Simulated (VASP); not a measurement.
# P (Cmce) in VASP: a series of runs

Runs on P. Level: PBEsol. Tasks: single point.

Program: VASP 6.6.1. These are calculated values, not measurements. Logs are shortened: lines on timing, memory, paths and dates and some standing lists are left out, and cuts for length are marked.

## (1) The cell of the first run

It takes space group Cmce (No. 64, orthorhombic). The conventional cell has a = 3.316 Å, b = 10.484 Å, c = 4.379 Å, α = 90.00°, β = 90.00°, γ = 90.00°. P (site symmetry m) has 3 P at 2.22 to 2.24 Å within 2.9 Å.

## (2) Single point, PBEsol

Contents of INCAR:

```
PREC = Accurate
ENCUT = 520
EDIFF = 1E-6
ISMEAR = 0
SIGMA = 0.1
LREAL = False
LASPH = True
NELM = 80
ALGO = Normal
ISIF = 2
LWAVE = False
LCHARG = False
GGA = PS
NBANDS = 18
```

Contents of KPOINTS:

```
regular mesh
0
Gamma
  6 6 4
```

Contents of POSCAR:

```
P
1.0
    1.6582000000     -5.2420000000      0.0000000000
    1.6582000000      5.2420000000      0.0000000000
    0.0000000000      0.0000000000      4.3793000000
P
4
Direct
    0.8983800000      0.1016200000      0.0806800000
    0.6016200000      0.3983800000      0.5806800000
    0.1016200000      0.8983800000      0.9193200000
    0.3983800000      0.6016200000      0.4193200000
```

Potentials or basis: VASP PAW PBE potentials, release 64 (P).

Launch:

```sh
$ cat potpaw_PBE.64/P/POTCAR > POTCAR
$ mpirun -np 1 vasp_std > vasp.out
```

OUTCAR:

```text
PREC = Accurate
   ENCUT = 520
   EDIFF = 1E-6
   ISMEAR = 0
   LREAL = False
   LASPH = True
   NELM = 80
   ISIF = 2
   GGA = PS

 ion  position               nearest neighbor table
   1  0.898  0.102  0.081-   4 2.22   4 2.22   3 2.24
   2  0.602  0.398  0.581-   3 2.22   3 2.22   4 2.24
   3  0.102  0.898  0.919-   2 2.22   2 2.22   1 2.24
   4  0.398  0.602  0.419-   1 2.22   1 2.22   2 2.24

  LATTYP: Found a base centered orthorhombic cell.
 ALAT       =     3.3164000000
 B/A-ratio  =     3.1612591967
 C/A-ratio  =     1.3204981305

  Lattice vectors:

 A1 = (   1.6582000000,  -5.2420000000,   0.0000000000)
 A2 = (   1.6582000000,   5.2420000000,   0.0000000000)
 A3 = (   0.0000000000,   0.0000000000,   4.3793000000)

Analysis of symmetry for initial positions (statically):
=====================================================================
 Subroutine PRICEL returns:
 Original cell was already a primitive cell.

 Routine SETGRP: Setting up the symmetry group for a
 base centered orthorhombic supercell.

 Subroutine GETGRP returns: Found  8 space group operations
 (whereof  4 operations were pure point group operations)
 out of a pool of  8 trial point group operations.

The static configuration has the point symmetry C_2h.
 The point group associated with its full space group is D_2h.

Analysis of symmetry for dynamics (positions and initial velocities):
=====================================================================
 Subroutine PRICEL returns:
 Original cell was already a primitive cell.

 Routine SETGRP: Setting up the symmetry group for a
 base centered orthorhombic supercell.

 Subroutine GETGRP returns: Found  8 space group operations
 (whereof  4 operations were pure point group operations)
 out of a pool of  8 trial point group operations.

The dynamic configuration has the point symmetry C_2h.
 The point group associated with its full space group is D_2h.

 Subroutine INISYM returns: Found  8 space group operations
 (whereof  4 operations are pure point group operations),
 and found     1 'primitive' translations

----------------------------------------------------------------------------------------

                                     Primitive cell

  volume of cell :      76.1322

[... 79 lines left out ...]
   ions per type =               4
   NGX,Y,Z   is equivalent  to a cutoff of  12.70, 12.70, 13.67 a.u.
   NGXF,Y,Z  is equivalent  to a cutoff of  25.40, 25.40, 27.33 a.u.
 SYSTEM =  unknown system
   PREC   = accura    normal or accurate (medium, high low for compatibility)
   ISTART =      0    job   : 0-new  1-cont  2-samecut
   ICHARG =      2    charge: 1-file 2-atom 10-const
   ISPIN  =      1    spin polarized calculation?
   LNONCOLLINEAR =      F non collinear calculations
   LSORBIT =      F    spin-orbit coupling
   LASPH  =      T    aspherical Exc in radial PAW
   ENCUT  =  520.0 eV  38.22 Ry    6.18 a.u.  10.22 10.22  8.14*2*pi/ulx,y,z
   NELM   =     80;   NELMIN=  2; NELMDL= -5     # of ELM steps
   EDIFF  = 0.1E-05   stopping-criterion for ELM
   LREAL  =      F    real-space projection
[... 7 lines left out ...]
   TEBEG  =    0.0;   TEEND  =   0.0 temperature during run
   PSTRESS=    0.0 pullay stress
   NELECT =      20.0000    total number of electrons
   NUPDOWN=      -1.0000    fix difference up-down
   EMIN   =  10.00;   EMAX   =-10.00  energy-range for DOS
   EFERMI =   0.00;   METHOD = LEGACY
   ISMEAR =     0;   SIGMA  =   0.10  broadening in eV -4-tet -1-fermi 0-gaus
   EFERMI_NEDOS =   21; number of points for ismear=-14 and -15
   IALGO  =     38    algorithm
   IMIX   =      4    mixing-type and parameters
     AMIX     =   0.40;   BMIX     =  1.00
     AMIX_MAG =   1.60;   BMIX_MAG =  1.00
  volume/ion in A,a.u.               =      19.03       128.44
  Fermi-wavevector in a.u.,A,eV,Ry     =   1.048484  1.981348 14.957149  1.099319
  Thomas-Fermi vector in A             =   2.183408
   LORBIT       =      0    0 simple, 1 ext, 2 COOP (PROOUT), +10 PAW based schemes
   GGA     = PS    functional components
   LHFCALC =     F    Hartree Fock is set to
   AEXX    =    0.0000 exact exchange contribution
   IVDW    =     0    specifies the selected vdW correction
   LEPSILON=     F    determine dielectric tensor
   LRPA    =     F    only Hartree local field effects (RPA)
 non-spin polarized calculation
 Gauss-broadening in eV      SIGMA  =   0.10
  energy-cutoff  :      520.00
  volume of cell :       76.13
 maximum number of plane-waves:      2064
 NGX is ok and might be reduce to    42

 number of electron      19.9999999 magnetization

 Free energy of the ion-electron system (eV)
  ---------------------------------------------------
  ext. energy  EPLUGINS =         0.00000000
  ---------------------------------------------------
  free energy    TOTEN  =       -23.02077532 eV

  energy without entropy =      -23.01925759  energy(sigma->0) =      -23.02001645

 E-fermi :   6.4838     XC(G=0):  -9.9978

 val. band max:        6.4501893843   @ k =   0.5000   0.5000   0.0000
 cond. band min:       6.5640431455   @ k =   0.5000   0.1667   0.0000
 fundamental gap:      0.1138537612
 Fermi energy:         6.4838311939

 k-point     1 :       0.0000    0.0000    0.0000
  band No.  band energies     occupation
      1      -9.3038      2.00000
      2      -6.2423      2.00000
      3      -2.9994      2.00000
      4      -0.4717      2.00000
      5       1.5534      2.00000
      6       1.9086      2.00000
[... 481 lines left out ...]
      5       0.6281      2.00000
      6       2.0174      2.00000
[... 10 lines left out ...]
     17      11.7582      0.00000
     18      13.0264      0.00000

 [... further k-points ...]
[... 5 lines left out ...]
  --------------------------------------------------------------------------------------
  -------------------------------------------------------------------------------------
  Total       -0.5065811     -0.1640133     -0.5881136      0.0000000     -0.0000000      0.0000000
  in kB      -10.6608282     -3.4516049    -12.3766530      0.0000000     -0.0000000      0.0000000
  external PRESSURE =      -8.8296954 kB  Pullay stress =       0.0000000 kB

 VOLUME and BASIS-vectors are now :
 -----------------------------------------------------------------------------
  energy-cutoff  :      520.00
  volume of cell :       76.13
      direct lattice vectors                 reciprocal lattice vectors
     1.658200000 -5.242000000  0.000000000     0.301531781 -0.095383441  0.000000000
     1.658200000  5.242000000  0.000000000     0.301531781  0.095383441  0.000000000
     0.000000000  0.000000000  4.379300000     0.000000000  0.000000000  0.228346996

 POSITION                                       TOTAL-FORCE (eV/Angst)
 -----------------------------------------------------------------------------------
      1.65820     -4.17662      0.35332         0.000000      0.047332     -0.053511
      1.65820     -1.06538      2.54297         0.000000     -0.047332     -0.053511
      1.65820      4.17662      4.02598         0.000000     -0.047332      0.053511
      1.65820      1.06538      1.83633         0.000000      0.047332      0.053511
 -----------------------------------------------------------------------------------
    total drift:                               -0.000000     -0.000000     -0.000000

  FREE ENERGIE OF THE ION-ELECTRON SYSTEM (eV)
  ---------------------------------------------------
  free  energy   TOTEN  =       -23.0207753169 eV

  energy  without entropy=      -23.0192575876  energy(sigma->0) =      -23.02001645
```

OSZICAR:

```text
N       E                     dE             d eps       ncg     rms          rms(c)
DAV:   1     0.534080019164E+02    0.53408E+02   -0.82549E+03  1404   0.939E+02
DAV:   2    -0.196306399817E+02   -0.73039E+02   -0.70313E+02  1904   0.149E+02
DAV:   3    -0.231734581172E+02   -0.35428E+01   -0.35166E+01  1798   0.327E+01
DAV:   4    -0.232101512508E+02   -0.36693E-01   -0.36662E-01  1878   0.403E+00
DAV:   5    -0.232107170719E+02   -0.56582E-03   -0.56574E-03  1800   0.473E-01    0.100E+01
DAV:   6    -0.230794132166E+02    0.13130E+00   -0.54617E-02  1688   0.124E+00    0.587E+00
DAV:   7    -0.230209899227E+02    0.58423E-01   -0.99764E-02  1620   0.168E+00    0.241E-01
DAV:   8    -0.230207369638E+02    0.25296E-03   -0.10650E-02  1620   0.595E-01    0.151E-01
DAV:   9    -0.230207785738E+02   -0.41610E-04   -0.37738E-04  1812   0.117E-01    0.723E-02
DAV:  10    -0.230207736135E+02    0.49603E-05   -0.62833E-05  1650   0.416E-02    0.258E-02
DAV:  11    -0.230207752404E+02   -0.16269E-05   -0.72784E-06  1720   0.176E-02    0.129E-02
DAV:  12    -0.230207753169E+02   -0.76546E-07   -0.27021E-07   870   0.326E-03
   1 F= -.23020775E+02 E0= -.23020016E+02  d E =-.151773E-02
```

Wall time 26 s (1 thread of Intel Xeon 6975P-C (Granite Rapids), shared host); peak memory 0.23 GiB.

What came out:

```yaml
Free_energy: -23.0208 eV
Pressure: -0.9 GPa
Largest_force: 0.071 eV/Å
Band_gap_on_the_k_mesh: 0.11 eV (least direct gap 0.39 eV)
```

Forces in eV/Å, atoms in the order of the input:
```
P    0.000  0.047 -0.054
P    0.000 -0.047 -0.054
P    0.000 -0.047  0.054
P    0.000  0.047  0.054
```

Stress tensor (GPa, compression positive):
```
-1.07  0.00  0.00
 0.00 -0.35  0.00
 0.00  0.00 -1.24
```

Caveat: the PAW data sets were made with another functional, which shifts forces and pressure a little. A k mesh can miss the band edges.

## (3) Single point, PBEsol

This run uses another cell than the first one, of 17.93 Å³/atom.

Contents of INCAR:

```
PREC = Accurate ; ENCUT = 520
EDIFF = 1E-6 ; ISMEAR = 0
SIGMA = 0.01 ; LREAL = False
LASPH = True ; NELM = 100
ALGO = Normal ; ISIF = 2
LWAVE = False ; LCHARG = False
GGA = PS ; NBANDS = 18
```

Contents of KPOINTS:

```
Automatic mesh
0
Gamma
  12 12 8
```

Contents of POSCAR:

```
P
1.0
    1.6582966275     -5.1521980107      0.0000000000
    1.6582966275      5.1521980107      0.0000000000
    0.0000000000      0.0000000000      4.1978438666
P
4
Direct
    0.8948618108      0.1051381892      0.0729634593
    0.6051381892      0.3948618108      0.5729634593
    0.1051381892      0.8948618108      0.9270365407
    0.3948618108      0.6051381892      0.4270365407
```

Potentials or basis: VASP PAW PBE potentials, release 64 (P).

Launch:

```sh
$ cat potpaw_PBE.64/P/POTCAR > POTCAR
$ mpirun -np 1 vasp_std > vasp.out
```

It took 92 s on 1 thread of Intel Xeon 6975P-C (Granite Rapids), shared host; peak memory 0.33 GiB.

Results (log left out):

```
Free energy            : -23.0499 eV
Pressure               : -0.1 GPa
Largest force          : 0.028 eV/Å
Band gap on the k mesh : zero (bands 10 and 11 overlap by 0.21 eV)
```

Forces in eV/Å, atoms in the order of the input:
```
P    0.000 -0.018  0.021
P    0.000  0.018  0.021
P    0.000  0.018 -0.021
P    0.000 -0.018 -0.021
```

Stress tensor (GPa, compression positive):
```
-0.07  0.00  0.00
 0.00 -0.16  0.00
 0.00  0.00 -0.08
```

Levels at points of the mesh, in eV from the Fermi level:
```tsv
k point	band 8	band 9	band 10	band 11	band 12	band 13
(0.00, 0.00, 0.00)	-2.89	-2.57	-1.33	0.95	1.19	1.92
(0.50, 0.00, 0.00)	-3.22	-2.65	-2.65	0.80	0.80	1.02
(0.50, 0.50, 0.00)	-2.12	-1.83	-0.40	0.50	0.60	2.45
(0.00, 0.00, 0.50)	-3.04	-0.90	-0.90	1.49	1.49	2.31
(0.50, 0.00, 0.50)	-5.73	-2.08	-2.08	1.57	1.57	4.63
(0.50, 0.50, 0.50)	-2.47	-1.28	-1.28	1.31	1.31	2.67
```

Caveat: the PAW data sets were made with another functional, which shifts forces and pressure a little.

## (4) Single point, PBEsol (16.84 Å³/atom)

This run uses another cell than the first one, of 16.84 Å³/atom.

Contents of INCAR:

```
SYSTEM = P
PREC = Accurate
ENCUT = 520
EDIFF = 1E-6
ISMEAR = 0
SIGMA = 0.1
LREAL = .FALSE.
LASPH = .TRUE.
NELM = 60
ALGO = Normal
ISIF = 2
LWAVE = .FALSE.
LCHARG = .FALSE.
GGA = PS
NBANDS = 18
```

Contents of KPOINTS:

```
Automatic mesh
0
G
  14 14 10
  0 0 0
```

Contents of POSCAR:

```
P
1.0
    1.6671933997     -5.0380455691      0.0000000000
    1.6671933997      5.0380455691      0.0000000000
    0.0000000000      0.0000000000      4.0104970388
P
4
Direct
    0.8915324650      0.1084675350      0.0651939206
    0.6084675350      0.3915324650      0.5651939206
    0.1084675350      0.8915324650      0.9348060794
    0.3915324650      0.6084675350      0.4348060794
```

Launch:

```sh
$ cat potpaw_PBE.64/P/POTCAR > POTCAR
$ mpirun -np 1 vasp_std > vasp.out
```

Run time: 2.2 min. Hardware: 1 thread of Intel Xeon 6975P-C (Granite Rapids), shared host; peak memory 0.41 GiB.

It converged, with:

| Item | Value |
| --- | --- |
| Free energy | -23.0239 eV |
| Pressure | 1.5 GPa |
| Largest force | 0.038 eV/Å |
| Band gap on the k mesh | zero (bands 10 and 11 overlap by 0.38 eV) |

Forces in eV/Å, atoms in the order of the input:
```
P    0.000 -0.026  0.027
P    0.000  0.026  0.027
P    0.000  0.026 -0.027
P    0.000 -0.026 -0.027
```

Stress tensor (GPa, compression positive):
```
1.53 0.00 0.00
0.00 1.42 0.00
0.00 0.00 1.54
```

Levels at points of the mesh, in eV from the Fermi level:
```csv
k point,band 6,band 7,band 8,band 9,band 10,band 11,band 12,band 13,band 14,band 15
"(0.00, 0.00, 0.00)",-4.19,-3.89,-2.84,-2.78,-1.28,1.24,1.33,1.85,3.78,5.64
"(0.50, 0.00, 0.00)",-4.82,-3.07,-3.07,-2.60,-2.60,0.60,0.60,1.19,1.19,3.45
"(0.50, 0.50, 0.00)",-4.96,-4.54,-2.13,-2.05,-0.69,0.31,0.81,2.56,3.43,5.84
"(0.00, 0.00, 0.50)",-5.40,-3.04,-3.04,-0.62,-0.62,1.45,1.45,1.87,1.87,5.67
"(0.50, 0.00, 0.50)",-6.22,-5.89,-5.89,-2.21,-2.21,1.49,1.49,5.43,5.43,6.48
"(0.50, 0.50, 0.50)",-3.15,-2.35,-2.35,-1.03,-1.03,1.19,1.19,2.54,2.54,2.91
```

Caveat: the PAW data sets were made with another functional, which shifts forces and pressure a little.

## (5) Single point, PBEsol (17.38 Å³/atom)

This run uses another cell than the first one, of 17.38 Å³/atom.

Contents of INCAR:

```
PREC = Accurate
ENCUT = 520
EDIFF = 1E-7
ISMEAR = 0
SIGMA = 0.1
LREAL = F
LASPH = T
NELM = 60
ALGO = Normal
ISIF = 2
LWAVE = F
LCHARG = F
GGA = PS
NBANDS = 18
```

Contents of KPOINTS:

```
Automatic mesh
0
Gamma
  14 14 10
```

Contents of POSCAR:

```
P
1.0
    1.6614564051     -5.0819673533      0.0000000000
    1.6614564051      5.0819673533      0.0000000000
    0.0000000000      0.0000000000      4.1168906639
P
4
Direct
    0.8930656841      0.1069343159      0.0697033095
    0.6069343159      0.3930656841      0.5697033095
    0.1069343159      0.8930656841      0.9302966905
    0.3930656841      0.6069343159      0.4302966905
```

Launch:

```sh
$ cat potpaw_PBE.64/P/POTCAR > POTCAR
$ mpirun -np 1 vasp_std > vasp.out
```

It took 2.8 min on 1 thread of Intel Xeon 6975P-C (Granite Rapids), shared host; peak memory 0.42 GiB.

The run converged. Its results:

- Free energy: -23.0427 eV
- Pressure: 0.7 GPa
- Largest force: 0.034 eV/Å
- Band gap on the k mesh: zero (bands 10 and 11 overlap by 0.33 eV)

Forces on the atoms (eV/Å):
```
P    0.000 -0.025  0.023
P    0.000  0.025  0.023
P    0.000  0.025 -0.023
P    0.000 -0.025 -0.023
```

Stress tensor (GPa, compression positive):
```
0.77 0.00 0.00
0.00 0.66 0.00
0.00 0.00 0.74
```

Levels at points of the mesh, in eV from the Fermi level:
```tsv
k point	band 6	band 7	band 8	band 9	band 10	band 11	band 12	band 13	band 14	band 15
(0.00, 0.00, 0.00)	-4.10	-4.08	-2.86	-2.65	-1.33	1.11	1.22	1.89	3.57	5.54
(0.50, 0.00, 0.00)	-4.93	-3.16	-3.16	-2.63	-2.63	0.72	0.72	1.09	1.09	3.41
(0.50, 0.50, 0.00)	-5.14	-4.38	-2.10	-1.89	-0.49	0.45	0.70	2.51	3.26	5.79
(0.00, 0.00, 0.50)	-5.24	-3.03	-3.03	-0.76	-0.76	1.49	1.49	2.13	2.13	5.45
(0.50, 0.00, 0.50)	-6.00	-5.79	-5.79	-2.12	-2.12	1.55	1.55	4.97	4.97	6.44
(0.50, 0.50, 0.50)	-3.12	-2.38	-2.38	-1.15	-1.15	1.28	1.28	2.74	2.74	2.79
```

Caveat: the PAW data sets were made with another functional, which shifts forces and pressure a little.

## (6) Single point, PBEsol

This run uses another cell than the first one, of 17.92 Å³/atom.

Contents of INCAR:

```
  ALGO = Normal
  EDIFF = 1E-7
  ENCUT = 520
  GGA = PS
  ISIF = 2
  ISMEAR = 0
  LASPH = T
  LCHARG = F
  LREAL = F
  LWAVE = F
  NBANDS = 18
  NELM = 100
  PREC = Accurate
  SIGMA = 0.1
```

Contents of KPOINTS:

```
k-points
0
Gamma
  14 14 10
```

Contents of POSCAR:

```
P
1.0
    1.6584240491     -5.1457595803      0.0000000000
    1.6584240491      5.1457595803      0.0000000000
    0.0000000000      0.0000000000      4.1992655767
P
4
Direct
    0.8947436389      0.1052563611      0.0730060249
    0.6052563611      0.3947436389      0.5730060249
    0.1052563611      0.8947436389      0.9269939751
    0.3947436389      0.6052563611      0.4269939751
```

Potentials or basis: VASP PAW PBE potentials, release 64 (P).

Launch:

```sh
$ cat potpaw_PBE.64/P/POTCAR > POTCAR
$ mpirun -np 1 vasp_std > vasp.out
```

Run time: 2.7 min. Hardware: 1 thread of Intel Xeon 6975P-C (Granite Rapids), shared host; peak memory 0.43 GiB.

The run converged. Its results:

```
Free energy            : -23.0501 eV
Pressure               : -0.1 GPa
Largest force          : 0.031 eV/Å
Band gap on the k mesh : zero (bands 10 and 11 overlap by 0.27 eV)
```

Forces on the atoms (eV/Å):
```
P    0.000 -0.025  0.019
P    0.000  0.025  0.019
P    0.000  0.025 -0.019
P    0.000 -0.025 -0.019
```

Stress tensor (GPa, compression positive):
```
-0.04  0.00  0.00
 0.00 -0.14  0.00
 0.00  0.00 -0.04
```

Levels at points of the mesh, in eV from the Fermi level:
| k point | band 6 | band 7 | band 8 | band 9 | band 10 | band 11 | band 12 | band 13 | band 14 | band 15 |
| --- | --- | --- | --- | --- | --- | --- | --- | --- | --- | --- |
| (0.00, 0.00, 0.00) | -4.28 | -4.02 | -2.88 | -2.57 | -1.33 | 0.96 | 1.20 | 1.92 | 3.41 | 5.48 |
| (0.50, 0.00, 0.00) | -5.03 | -3.22 | -3.22 | -2.65 | -2.65 | 0.80 | 0.80 | 1.03 | 1.03 | 3.34 |
| (0.50, 0.50, 0.00) | -5.25 | -4.27 | -2.11 | -1.82 | -0.39 | 0.51 | 0.61 | 2.46 | 3.15 | 5.72 |
| (0.00, 0.00, 0.50) | -5.09 | -3.03 | -3.03 | -0.90 | -0.90 | 1.50 | 1.50 | 2.31 | 2.31 | 5.24 |
| (0.50, 0.00, 0.50) | -5.85 | -5.72 | -5.72 | -2.07 | -2.07 | 1.58 | 1.58 | 4.63 | 4.63 | 6.14 |
| (0.50, 0.50, 0.50) | -3.11 | -2.45 | -2.45 | -1.27 | -1.27 | 1.32 | 1.32 | 2.68 | 2.68 | 2.84 |

Caveat: the PAW data sets were made with another functional, which shifts forces and pressure a little.

## (7) The runs side by side

```csv
cell,k mesh,smearing,gap on the mesh (eV),pressure (GPa),largest force (eV/Å)
"a = 5.498, b = 5.498, c = 4.379 Å, angles 90.0, 90.0, 144.9°, 4 atoms, atomic positions A",6 × 6 × 4,gaussian 0.1 eV,0.11,-0.9,0.07
"a = 5.412, b = 5.412, c = 4.198 Å, angles 90.0, 90.0, 144.3°, 4 atoms, atomic positions B",12 × 12 × 8,gaussian 0.01 eV,none,-0.1,0.03
"a = 5.307, b = 5.307, c = 4.010 Å, angles 90.0, 90.0, 143.4°, 4 atoms, atomic positions C",14 × 14 × 10,gaussian 0.1 eV,none,1.5,0.04
"a = 5.347, b = 5.347, c = 4.117 Å, angles 90.0, 90.0, 143.8°, 4 atoms, atomic positions D",14 × 14 × 10,gaussian 0.1 eV,none,0.7,0.03
"a = 5.406, b = 5.406, c = 4.199 Å, angles 90.0, 90.0, 144.3°, 4 atoms, atomic positions E",14 × 14 × 10,gaussian 0.1 eV,none,-0.1,0.03
```

Alike in all rows: task single point; level PBEsol; potentials or basis VASP PAW PBE potentials, release 64 (P); no spin polarisation; cutoff (eV) 520.

Caveats: the PAW data sets were made with another functional, which shifts forces and pressure a little.

Absolute energies hang on the potentials; compare differences alone.

The gap in the log of VASP goes by the Fermi energy; the results here count the filled bands.